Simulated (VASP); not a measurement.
# Ca3SnBi (Pm-3m) in VASP: single point with PBE

Aim: the single point of Ca3SnBi with PBE.

All numbers are computed with VASP 6.6.1; they aren't measurements. Logs are shortened: lines on timing, memory, paths and dates and some standing lists are left out, and cuts for length are marked.

### Step 1. The cell of the first run

Symmetry: Pm-3m, No. 221, cubic system. The conventional cell has a = 5.181 Å, b = 5.181 Å, c = 5.181 Å, α = 90.00°, β = 90.00°, γ = 90.00°. Within 3.4 Å of Sn (site symmetry m-3m) lie 6 Ca at 2.59 Å. Bi (site symmetry m-3m) has 12 Ca at 3.66 Å and 8 Sn at 4.49 Å within 4.8 Å. Ca (site symmetry 4/mmm) has 2 Sn at 2.59 Å within 3.4 Å.

### Step 2. Single point, PBE

POSCAR reads:

```
Ca3SnBi
1.0
    5.1809340000      0.0000000000      0.0000000000
    0.0000000000      5.1809340000      0.0000000000
    0.0000000000      0.0000000000      5.1809340000
Sn Bi Ca
1 1 3
Direct
    0.5000000000      0.5000000000      0.5000000000
    0.0000000000      0.0000000000      0.0000000000
    0.0000000000      0.5000000000      0.5000000000
    0.5000000000      0.0000000000      0.5000000000
    0.5000000000      0.5000000000      0.0000000000
```

INCAR.step1 reads:

```
SYSTEM = Ca3SnBi
PREC     = Accurate       ! precision mode
ENCUT    = 400            ! plane-wave cutoff, eV
EDIFF    = 1E-6           ! SCF threshold, eV
ISMEAR   = -1             ! smearing method
SIGMA    = 0.069          ! smearing width, eV
LREAL    = .FALSE.        ! projectors in reciprocal space
LASPH    = .TRUE.         ! aspherical terms in the spheres
NELM     = 120            ! most SCF steps
ALGO     = Normal         ! electronic algorithm
ISIF     = 2              ! what is computed and relaxed
LWAVE    = .FALSE.        ! write WAVECAR
LCHARG   = .TRUE.         ! write CHGCAR
GGA      = PE             ! functional
NBANDS   = 38             ! bands
GGA_COMPAT= .FALSE.      
NEDOS    = 2001           ! points of the DOS
LORBIT   = 11             ! projections on sites
```

KPOINTS.step1 reads:

```
regular mesh
0
G
  7 7 7
  0 0 0
```

INCAR.step2 reads:

```
SYSTEM = Ca3SnBi
PREC     = Accurate       ! precision mode
ENCUT    = 400            ! plane-wave cutoff, eV
EDIFF    = 1E-6           ! SCF threshold, eV
ISMEAR   = -5             ! smearing method
SIGMA    = 0.069          ! smearing width, eV
LREAL    = .FALSE.        ! projectors in reciprocal space
LASPH    = .TRUE.         ! aspherical terms in the spheres
NELM     = 120            ! most SCF steps
ALGO     = Normal         ! electronic algorithm
ISIF     = 2              ! what is computed and relaxed
LWAVE    = .FALSE.        ! write WAVECAR
LCHARG   = .FALSE.        ! write CHGCAR
GGA      = PE             ! functional
LORBIT   = 11             ! projections on sites
NEDOS    = 2001           ! points of the DOS
ICHARG   = 11             ! starting density
GGA_COMPAT= .FALSE.
```

KPOINTS.step2 reads:

```
regular mesh
0
G
  11 11 11
  0 0 0
```

Potentials or basis: VASP PAW PBE potentials, release 64 (Sn_d, Bi_d, Ca_sv).

Started as:

```
$ cat potpaw_PBE.64/Sn_d/POTCAR potpaw_PBE.64/Bi_d/POTCAR potpaw_PBE.64/Ca_sv/POTCAR > POTCAR
$ cp INCAR.step1 INCAR
$ cp KPOINTS.step1 KPOINTS
$ mpirun -np 1 vasp_std > vasp.out
$ cp INCAR.step2 INCAR
$ cp KPOINTS.step2 KPOINTS
$ mpirun -np 1 vasp_std > vasp.out
```

OUTCAR:

```text
SYSTEM = Ca3SnBi
   PREC = Accurate
   ENCUT = 400
   EDIFF = 1E-6
   ISMEAR = -5
   LREAL = .FALSE.
   LASPH = .TRUE.
   NELM = 120
   ISIF = 2
   GGA = PE
   LORBIT = 11
   ICHARG = 11

 ion  position               nearest neighbor table
   1  0.500  0.500  0.500-   3 2.59   4 2.59   5 2.59   5 2.59   4 2.59   3 2.59
   2  0.000  0.000  0.000-
   3  0.000  0.500  0.500-   1 2.59   1 2.59
   4  0.500  0.000  0.500-   1 2.59   1 2.59
   5  0.500  0.500  0.000-   1 2.59   1 2.59

  LATTYP: Found a simple cubic cell.
 ALAT       =     5.1809340000

  Lattice vectors:

 A1 = (   5.1809340000,   0.0000000000,   0.0000000000)
 A2 = (   0.0000000000,   5.1809340000,   0.0000000000)
 A3 = (   0.0000000000,   0.0000000000,   5.1809340000)

Analysis of symmetry for initial positions (statically):
=====================================================================
 Subroutine PRICEL returns:
 Original cell was already a primitive cell.

 Routine SETGRP: Setting up the symmetry group for a
 simple cubic supercell.

 Subroutine GETGRP returns: Found 48 space group operations
 (whereof 48 operations were pure point group operations)
 out of a pool of 48 trial point group operations.

The static configuration has the point symmetry O_h .

Analysis of symmetry for dynamics (positions and initial velocities):
=====================================================================
 Subroutine PRICEL returns:
 Original cell was already a primitive cell.

 Routine SETGRP: Setting up the symmetry group for a
 simple cubic supercell.

 Subroutine GETGRP returns: Found 48 space group operations
 (whereof 48 operations were pure point group operations)
 out of a pool of 48 trial point group operations.

The dynamic configuration has the point symmetry O_h .

 Subroutine INISYM returns: Found 48 space group operations
 (whereof 48 operations are pure point group operations),
 and found     1 'primitive' translations

----------------------------------------------------------------------------------------

                                     Primitive cell

  volume of cell :     139.0670

  direct lattice vectors                    reciprocal lattice vectors
     5.180934000  0.000000000  0.000000000     0.193015391  0.000000000  0.000000000
     0.000000000  5.180934000  0.000000000     0.000000000  0.193015391  0.000000000
     0.000000000  0.000000000  5.180934000     0.000000000  0.000000000  0.193015391

  length of vectors
     5.180934000  5.180934000  5.180934000     0.193015391  0.193015391  0.193015391

  position of ions in fractional coordinates (direct lattice)
     0.500000000  0.500000000  0.500000000
     0.000000000  0.000000000  0.000000000
     0.000000000  0.500000000  0.500000000
     0.500000000  0.000000000  0.500000000
     0.500000000  0.500000000  0.000000000

  ion indices of the primitive-cell ions
   primitive index   ion index
                 1           1
                 2           2
                 3           3
                 4           4
                 5           5

----------------------------------------------------------------------------------------

 KPOINTS: regular mesh

Automatic generation of k-mesh.
 Grid dimensions read from file:
 generate k-points for:   11   11   11

 Generating k-lattice:

  Cartesian coordinates                     Fractional coordinates (reciprocal lattice)
     0.017546854  0.000000000  0.000000000     0.090909091  0.000000000  0.000000000
     0.000000000  0.017546854  0.000000000     0.000000000  0.090909091  0.000000000
     0.000000000  0.000000000  0.017546854     0.000000000  0.000000000  0.090909091

  Length of vectors
     0.017546854  0.017546854  0.017546854

  Shift w.r.t. Gamma in fractional coordinates (k-lattice)
     0.000000000  0.000000000  0.000000000

 TETIRR: Found    651 inequivalent tetrahedra from     7986

 Subroutine IBZKPT returns following result:
 ===========================================

 Found     56 irreducible k-points:

 Following reciprocal coordinates:
            Coordinates               Weight
  0.000000  0.000000  0.000000      1.000000
  0.090909  0.000000  0.000000      6.000000
  0.181818  0.000000  0.000000      6.000000
  0.272727  0.000000  0.000000      6.000000
  0.363636  0.000000  0.000000      6.000000
  0.454545  0.000000  0.000000      6.000000
[... 16 lines left out ...]
  0.181818  0.090909  0.090909     24.000000
  0.272727  0.090909  0.090909     24.000000
 [... further k-points ...]
   k-points           NKPTS =     56   k-points in BZ     NKDIM =     56   number of bands    NBANDS=     35
   number of dos      NEDOS =   2001   number of ions     NIONS =      5
   total plane-waves  NPLWV =  46656
   dimension x,y,z NGX =    36 NGY =   36 NGZ =   36
   dimension x,y,z NGXF=    72 NGYF=   72 NGZF=   72
   ions per type =               1   1   3
   NGX,Y,Z   is equivalent  to a cutoff of  11.55, 11.55, 11.55 a.u.
   NGXF,Y,Z  is equivalent  to a cutoff of  23.10, 23.10, 23.10 a.u.
 SYSTEM =  Ca3SnBi
   PREC   = accura    normal or accurate (medium, high low for compatibility)
   ISTART =      0    job   : 0-new  1-cont  2-samecut
   ICHARG =     11    charge: 1-file 2-atom 10-const
   ISPIN  =      1    spin polarized calculation?
   LNONCOLLINEAR =      F non collinear calculations
   LSORBIT =      F    spin-orbit coupling
   LASPH  =      T    aspherical Exc in radial PAW
   ENCUT  =  400.0 eV  29.40 Ry    5.42 a.u.   8.45  8.45  8.45*2*pi/ulx,y,z
   NELM   =    120;   NELMIN=  2; NELMDL=  0     # of ELM steps
   EDIFF  = 0.1E-05   stopping-criterion for ELM
   LREAL  =      F    real-space projection
   EDIFFG = 0.1E-04   stopping-criterion for IOM
   NSW    =      0    number of steps for IOM
   IBRION =     -1    ionic relax: 0-MD 1-quasi-New 2-CG
   NFREE  =      0    steps in history (QN), initial steepest desc. (CG)
   ISIF   =      2    stress and relaxation
   ISYM   =      2    0-nonsym 1-usesym 2-fastsym
   POTIM  = 0.5000    time-step for ionic-motion
   TEBEG  =    0.0;   TEEND  =   0.0 temperature during run
   PSTRESS=    0.0 pullay stress
   NELECT =      59.0000    total number of electrons
   NUPDOWN=      -1.0000    fix difference up-down
   EMIN   =  10.00;   EMAX   =-10.00  energy-range for DOS
   EFERMI =   0.00;   METHOD = LEGACY
   ISMEAR =    -5;   SIGMA  =   0.07  broadening in eV -4-tet -1-fermi 0-gaus
   EFERMI_NEDOS =   21; number of points for ismear=-14 and -15
   IALGO  =     38    algorithm
   IMIX   =      4    mixing-type and parameters
     AMIX     =   0.40;   BMIX     =  1.00
     AMIX_MAG =   1.60;   BMIX_MAG =  1.00
  volume/ion in A,a.u.               =      27.81       187.69
  Fermi-wavevector in a.u.,A,eV,Ry     =   1.230129  2.324607 20.588583  1.513218
  Thomas-Fermi vector in A             =   2.364990
   LORBIT       =     11    0 simple, 1 ext, 2 COOP (PROOUT), +10 PAW based schemes
   GGA     = PE    functional components
   LHFCALC =     F    Hartree Fock is set to
   AEXX    =    0.0000 exact exchange contribution
   IVDW    =     0    specifies the selected vdW correction
   LEPSILON=     F    determine dielectric tensor
   LRPA    =     F    only Hartree local field effects (RPA)
 non-spin polarized calculation
 Fermi weights with tetrahedron method with Bloechl corrections
  energy-cutoff  :      400.00
  volume of cell :      139.07
 maximum number of plane-waves:      2542
 NGX is ok and might be reduce to    36

 number of electron      59.0000033 magnetization

 Free energy of the ion-electron system (eV)
  ---------------------------------------------------
  ext. energy  EPLUGINS =         0.00000000
  ---------------------------------------------------
  free energy    TOTEN  =       -12.54730951 eV

  energy without entropy =      -12.54730951  energy(sigma->0) =      -12.54730951

 E-fermi :   4.8003     XC(G=0):  -9.4877

 val. band max:        4.8174585643   @ k =   0.3636   0.0000   0.0000
 cond. band min:       4.8171911119   @ k =   0.3636   0.0909   0.0000
 fundamental gap:     -0.0002674524
 Fermi energy:         4.8003176257

 k-point     1 :       0.0000    0.0000    0.0000
  band No.  band energies     occupation
      1     -35.4813      2.00000
      2     -35.4424      2.00000
      3     -35.4424      2.00000
      4     -16.7781      2.00000
      5     -16.7781      2.00000
      6     -16.7781      2.00000
[... 27 lines left out ...]
     34       6.6024      0.00000
     35       6.6024      0.00000

 k-point     2 :       0.0909    0.0000    0.0000
  band No.  band energies     occupation
      1     -35.4806      2.00000
      2     -35.4430      2.00000
      3     -35.4424      2.00000
      4     -16.8179      2.00000
      5     -16.7788      2.00000
      6     -16.7788      2.00000
[... 27 lines left out ...]
     34       6.8982      0.00000
     35       6.9477      0.00000

 k-point     3 :       0.1818    0.0000    0.0000
  band No.  band energies     occupation
      1     -35.4783      2.00000
      2     -35.4444      2.00000
      3     -35.4424      2.00000
      4     -16.9189      2.00000
      5     -16.7805      2.00000
      6     -16.7805      2.00000
[... 27 lines left out ...]
     34       7.4028      0.00000
     35       7.4053      0.00000

 k-point     4 :       0.2727    0.0000    0.0000
  band No.  band energies     occupation
      1     -35.4751      2.00000
      2     -35.4468      2.00000
      3     -35.4424      2.00000
      4     -17.0358      2.00000
      5     -16.7831      2.00000
      6     -16.7831      2.00000
[... 27 lines left out ...]
     34       7.7927      0.00000
     35       7.8114      0.00000

 k-point     5 :       0.3636    0.0000    0.0000
  band No.  band energies     occupation
      1     -35.4714      2.00000
      2     -35.4495      2.00000
      3     -35.4424      2.00000
      4     -17.1303      2.00000
      5     -16.7855      2.00000
      6     -16.7855      2.00000
[... 638 lines left out ...]
 k-point    22 :       0.0909    0.0909    0.0909
  band No.  band energies     occupation
      1     -35.4790      2.00000
      2     -35.4432      2.00000
      3     -35.4432      2.00000
      4     -16.8259      2.00000
      5     -16.8259      2.00000
      6     -16.8001      2.00000
[... 27 lines left out ...]
     34       6.8875      0.00000
     35       6.8877      0.00000

 k-point    23 :       0.1818    0.0909    0.0909
  band No.  band energies     occupation
      1     -35.4768      2.00000
      2     -35.4446      2.00000
      3     -35.4432      2.00000
      4     -16.9221      2.00000
      5     -16.8244      2.00000
      6     -16.8030      2.00000
[... 27 lines left out ...]
     34       7.0527      0.00000
     35       7.3726      0.00000

 k-point    24 :       0.2727    0.0909    0.0909
  band No.  band energies     occupation
      1     -35.4736      2.00000
      2     -35.4469      2.00000
      3     -35.4432      2.00000
      4     -17.0380      2.00000
      5     -16.8225      2.00000
      6     -16.8021      2.00000
[... 27 lines left out ...]
     34       7.5251      0.00000
     35       7.8492      0.00000

 [... further k-points ...]

------------------------ aborting loop because EDIFF is reached ----------------------------------------

  FORCE on cell =-STRESS in cart. coord.  units (eV):
  Direction    XX          YY          ZZ          XY          YZ          ZX
  --------------------------------------------------------------------------------------
  -------------------------------------------------------------------------------------
  Total       15.9728604     15.9728604     15.9728604      0.0000000      0.0000000      0.0000000
  in kB      184.0217261    184.0217261    184.0217261      0.0000000      0.0000000      0.0000000
  external PRESSURE =     184.0217261 kB  Pullay stress =       0.0000000 kB

 VOLUME and BASIS-vectors are now :
 -----------------------------------------------------------------------------
  energy-cutoff  :      400.00
  volume of cell :      139.07
      direct lattice vectors                 reciprocal lattice vectors
     5.180934000  0.000000000  0.000000000     0.193015391  0.000000000  0.000000000
     0.000000000  5.180934000  0.000000000     0.000000000  0.193015391  0.000000000
     0.000000000  0.000000000  5.180934000     0.000000000  0.000000000  0.193015391

 POSITION                                       TOTAL-FORCE (eV/Angst)
 -----------------------------------------------------------------------------------
      2.59047      2.59047      2.59047         0.000000      0.000000      0.000000
      0.00000      0.00000      0.00000         0.000000      0.000000      0.000000
      0.00000      2.59047      2.59047         0.000000      0.000000      0.000000
      2.59047      0.00000      2.59047         0.000000      0.000000      0.000000
      2.59047      2.59047      0.00000         0.000000      0.000000      0.000000
 -----------------------------------------------------------------------------------
    total drift:                                0.000000      0.000000      0.000000

  FREE ENERGIE OF THE ION-ELECTRON SYSTEM (eV)
  ---------------------------------------------------
  free  energy   TOTEN  =       -12.5473095087 eV

  energy  without entropy=      -12.5473095087  energy(sigma->0) =      -12.54730951

 total charge

# of ion       s       p       d       tot
------------------------------------------
    1        1.282   1.783   9.942  13.007
    2        1.451   1.528   9.877  12.856
    3        2.074   5.867   0.370   8.311
    4        2.074   5.867   0.370   8.311
    5        2.074   5.867   0.370   8.311
--------------------------------------------------
tot          8.954  20.912  20.930  50.796
```

It took 4 min on 1 thread of Intel Xeon 8481C, shared host; peak memory 0.32 GiB.

Results:

| Quantity | Value |
| --- | --- |
| Valence electrons inside the program's atomic spheres | Sn 13.01; Bi 12.86; Ca 8.31 |

Levels at points of the mesh, in eV from the Fermi level:
```
           k point  band 27  band 28  band 29  band 30  band 31  band 32  band 33  band 34
(0.00, 0.00, 0.00)    -0.96     0.97     0.97     1.20     1.43     1.43     1.43     1.80
```

Caveat: spin-orbit coupling is left out, which moves the levels of the heavy elements.
